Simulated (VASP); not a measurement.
# Zn3CdTe4 (P3m1) in VASP: a series of runs, part 2 of 2

VASP 6.6.1. The steps go on from the part before.

## (4) Single point, PBE

This run uses another cell than the first one, of 31.15 Å³/atom.

Input file INCAR:

```
  PREC = Accurate
  ENCUT = 520
  EDIFF = 1E-7
  ISMEAR = 0
  SIGMA = 0.02
  LREAL = False
  LASPH = True
  NELM = 60
  ALGO = Normal
  ISIF = 2
  LWAVE = False
  LCHARG = True
  GGA = PE
  LELF = True
  LVHAR = True
  NBANDS = 46
```

Input file KPOINTS:

```
regular mesh
0
Gamma
  6 6 2
```

Input file POSCAR:

```
Zn3CdTe4
1.0
    4.4318828050      0.0000000000      0.0000000000
   -2.2159414025      3.8381230957      0.0000000000
    0.0000000000      0.0000000000     14.6492271000
Zn Cd Te
3 1 4
Direct
    0.3333333333      0.6666666667      0.5001730000
    0.6666666667      0.3333333333      0.2572110000
    0.6666666667      0.3333333333      0.7424750000
    0.3333333333      0.6666666667      0.0034490000
    0.3333333333      0.6666666667      0.1978140000
    0.3333333333      0.6666666667      0.6833560000
    0.6666666667      0.3333333333      0.4404490000
    0.6666666667      0.3333333333      0.9250730000
```

Potentials or basis: VASP PAW PBE potentials, release 64 (Zn, Cd, Te).

Launch:

```
cat potpaw_PBE.64/Zn/POTCAR potpaw_PBE.64/Cd/POTCAR potpaw_PBE.64/Te/POTCAR > POTCAR
mpirun -np 1 vasp_std > vasp.out
```

OUTCAR:

```text
PREC = Accurate
   ENCUT = 520
   EDIFF = 1E-7
   ISMEAR = 0
   LREAL = False
   LASPH = True
   NELM = 60
   ISIF = 2
   GGA = PE

 ion  position               nearest neighbor table
   1  0.333  0.667  0.500-   6 2.68   7 2.70   7 2.70   7 2.70
   2  0.667  0.333  0.257-   7 2.68   5 2.70   5 2.70   5 2.70
   3  0.667  0.333  0.742-   8 2.67   6 2.70   6 2.70   6 2.70
   4  0.333  0.667  0.003-   8 2.80   8 2.80   8 2.80   5 2.85
   5  0.333  0.667  0.198-   2 2.70   2 2.70   2 2.70   4 2.85
   6  0.333  0.667  0.683-   1 2.68   3 2.70   3 2.70   3 2.70
   7  0.667  0.333  0.440-   2 2.68   1 2.70   1 2.70   1 2.70
   8  0.667  0.333  0.925-   3 2.67   4 2.80   4 2.80   4 2.80

  LATTYP: Found a hexagonal cell.
 ALAT       =     4.4318828050
 C/A-ratio  =     3.3054184293

  Lattice vectors:

 A1 = (   4.4318828050,   0.0000000000,   0.0000000000)
 A2 = (  -2.2159414025,   3.8381230957,   0.0000000000)
 A3 = (   0.0000000000,   0.0000000000,  14.6492271000)

Analysis of symmetry for initial positions (statically):
[... 178 lines left out ...]
 cond. band min:       3.4544712839   @ k =   0.0000   0.0000   0.0000
 fundamental gap:      0.7696002972
 Fermi energy:         2.7912936105

 k-point     1 :       0.0000    0.0000    0.0000
  band No.  band energies     occupation
      1      -8.8354      2.00000
      2      -8.5590      2.00000
      3      -8.3912      2.00000
      4      -8.0971      2.00000
      5      -5.5909      2.00000
      6      -5.5909      2.00000
[... 675 lines left out ...]
     45       8.4111      0.00000
     46       8.9065      0.00000

------------------------ aborting loop because EDIFF is reached ----------------------------------------

  FORCE on cell =-STRESS in cart. coord.  units (eV):
  Direction    XX          YY          ZZ          XY          YZ          ZX
  --------------------------------------------------------------------------------------
  -------------------------------------------------------------------------------------
  Total        0.1274981      0.1274981      0.1274524      0.0000000      0.0000000      0.0000000
  in kB        0.8197709      0.8197709      0.8194767      0.0000000      0.0000000      0.0000000
  external PRESSURE =       0.8196728 kB  Pullay stress =       0.0000000 kB

 VOLUME and BASIS-vectors are now :
 -----------------------------------------------------------------------------
  energy-cutoff  :      520.00
  volume of cell :      249.18
      direct lattice vectors                 reciprocal lattice vectors
     4.431882805  0.000000000  0.000000000     0.225637735  0.130272007  0.000000000
    -2.215941402  3.838123096  0.000000000     0.000000000  0.260544015  0.000000000
     0.000000000  0.000000000 14.649227100     0.000000000  0.000000000  0.068262987

 POSITION                                       TOTAL-FORCE (eV/Angst)
 -----------------------------------------------------------------------------------
     -0.00000      2.55875      7.32715        -0.000000      0.000000     -0.002176
      2.21594      1.27937      3.76794        -0.000000     -0.000000     -0.001653
      2.21594      1.27937     10.87668        -0.000000     -0.000000     -0.000800
     -0.00000      2.55875      0.05053        -0.000000      0.000000      0.004105
     -0.00000      2.55875      2.89782         0.000000     -0.000000      0.006904
     -0.00000      2.55875     10.01064        -0.000000     -0.000000      0.000643
      2.21594      1.27937      6.45224         0.000000     -0.000000      0.002768
      2.21594      1.27937     13.55160        -0.000000     -0.000000     -0.009791
 -----------------------------------------------------------------------------------
    total drift:                               -0.000000     -0.000001     -0.000875

  FREE ENERGIE OF THE ION-ELECTRON SYSTEM (eV)
  ---------------------------------------------------
  free  energy   TOTEN  =       -20.2054797577 eV

  energy  without entropy=      -20.2054797577  energy(sigma->0) =      -20.20547976
```

OSZICAR:

```text
N       E                     dE             d eps       ncg     rms          rms(c)
DAV:   1     0.507500194787E+03    0.50750E+03   -0.30863E+04  1288   0.156E+03
DAV:   2     0.309629935312E+02   -0.47654E+03   -0.45962E+03  1294   0.365E+02
DAV:   3    -0.192328576255E+02   -0.50196E+02   -0.49602E+02  1450   0.121E+02
DAV:   4    -0.209475573820E+02   -0.17147E+01   -0.17106E+01  1506   0.203E+01
DAV:   5    -0.209884835972E+02   -0.40926E-01   -0.40923E-01  1616   0.285E+00    0.909E+00
DAV:   6    -0.202316169655E+02    0.75687E+00   -0.22761E+00  1656   0.208E+01    0.721E+00
DAV:   7    -0.202043440634E+02    0.27273E-01   -0.96490E-01  1460   0.501E+00    0.269E+00
DAV:   8    -0.202076273426E+02   -0.32833E-02   -0.34965E-02  1494   0.128E+00    0.100E+00
DAV:   9    -0.202052473362E+02    0.23800E-02   -0.74540E-03  1478   0.649E-01    0.517E-01
DAV:  10    -0.202053678754E+02   -0.12054E-03   -0.39735E-03  1530   0.576E-01    0.103E-01
DAV:  11    -0.202054060636E+02   -0.38188E-04   -0.49984E-04  1452   0.365E-01    0.425E-02
DAV:  12    -0.202054406998E+02   -0.34636E-04   -0.94839E-05  1500   0.130E-01    0.255E-02
DAV:  13    -0.202054729236E+02   -0.32224E-04   -0.40781E-05  1484   0.483E-02    0.593E-03
DAV:  14    -0.202054788372E+02   -0.59136E-05   -0.12108E-05  1436   0.390E-02    0.551E-03
DAV:  15    -0.202054794078E+02   -0.57056E-06   -0.11403E-06  1474   0.171E-02    0.338E-03
DAV:  16    -0.202054797088E+02   -0.30096E-06   -0.12774E-06  1396   0.621E-03    0.185E-03
DAV:  17    -0.202054797577E+02   -0.48984E-07   -0.49174E-08   888   0.289E-03
   1 F= -.20205480E+02 E0= -.20205480E+02  d E =-.158245E-15
```

Run time: 2.6 min. Hardware: 1 thread of Intel Xeon 8481C, shared host; peak memory 0.46 GiB.

What came out:

| Property | Result |
| --- | --- |
| Free energy | -20.2055 eV |
| Pressure | 0.1 GPa |
| Largest force | 0.010 eV/Å |
| Band gap on the k mesh | 0.77 eV |

Forces in eV/Å, atoms in the order of the input:
```
Zn   0.000  0.000 -0.002
Zn   0.000  0.000 -0.002
Zn   0.000  0.000 -0.001
Cd   0.000  0.000  0.004
Te   0.000  0.000  0.007
Te   0.000  0.000  0.001
Te   0.000  0.000  0.003
Te   0.000  0.000 -0.010
```

Levels at points of the mesh, in eV from the valence-band top:
```csv
k point,band 32,band 33,band 34,band 35,band 36,band 37,band 38,band 39,band 40,band 41
"(0.00, 0.00, 0.00)",-0.45,-0.45,-0.24,0.00,0.00,0.77,1.34,1.72,2.36,4.22
"(0.50, 0.00, 0.00)",-1.66,-1.66,-1.60,-1.41,-0.83,1.92,1.96,2.20,2.58,3.45
"(0.00, 0.00, 0.50)",-0.78,-0.33,-0.33,-0.05,-0.05,1.33,1.55,1.71,2.21,4.19
"(0.50, 0.00, 0.50)",-1.83,-1.44,-1.41,-1.20,-0.93,1.92,1.99,2.05,2.43,3.92
```

Caveat: semilocal functionals underestimate gaps, and a narrow one can read as zero; spin-orbit coupling is left out, which moves the levels of the heavy elements.

## (5) Overview

```tsv
cell	smearing	gap on the mesh (eV)	pressure (GPa)	largest force (eV/Å)
a = 4.385, b = 4.385, c = 14.517 Å, angles 90.0, 90.0, 120.0°, 8 atoms, atomic positions A	gaussian 0.02 eV	0.87	1.4	0.01
a = 4.432, b = 4.432, c = 14.649 Å, angles 90.0, 90.0, 120.0°, 8 atoms, atomic positions B	gaussian 0.1 eV	0.77	0.1	0.01
a = 4.432, b = 4.432, c = 14.649 Å, angles 90.0, 90.0, 120.0°, 8 atoms, atomic positions B	gaussian 0.02 eV	0.77	0.1	0.01
```

Alike in all rows: task single point; level PBE; potentials or basis VASP PAW PBE potentials, release 64 (Zn, Cd, Te); no spin polarisation; k mesh 6 × 6 × 2; cutoff (eV) 520.

Caveats: spin-orbit coupling is left out, which moves the levels of the heavy elements; semilocal functionals underestimate gaps, and a narrow one can read as zero (at least some runs).

Absolute energies hang on the potentials; compare differences alone.
